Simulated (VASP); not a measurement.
Mn3AgC: single point with PBE

The system is Mn3AgC.

```xyz
5
Lattice="3.9551 0.0000 0.0000 0.0000 3.9551 0.0000 0.0000 0.0000 3.9551" Properties=species:S:1:pos:R:3 pbc="T T T"
Ag    0.0000    0.0000    0.0000
C     1.9775    1.9775    1.9775
Mn    1.9775    1.9775    0.0000
Mn    1.9775    0.0000    1.9775
Mn    0.0000    1.9775    1.9775
```

```yaml
Program: VASP 6.6.1
Task: single point
Functional: PBE
Potentials_or_basis: VASP PAW PBE potentials, release 64 (Ag, C, Mn_pv)
Cutoff: 520 eV
k_mesh: 10 × 10 × 10
Occupations: gaussian, width 0.1 eV
Spin: collinear spin
Starting_moments: "[0.06, -0.12, 1.27, 1.27, 1.27] μB"
Fixed_moment: 3.75 μB
```

```
Pressure                                              : -13.3 GPa
Net moment                                            : 3.75 μB per cell
Site moments                                          : Ag +0.03; C -0.10; Mn +1.29 μB
Valence electrons inside the program's atomic spheres : Ag 9.97; C 2.43; Mn 11.72
```

Run time: 4.3 min on 1 thread of AMD EPYC 7R13, with other jobs on the host, peak memory 0.34 GiB.

Caveat: the cell stands under tension; the total moment is fixed, so each spin has its own Fermi level and the state may be an excited one.
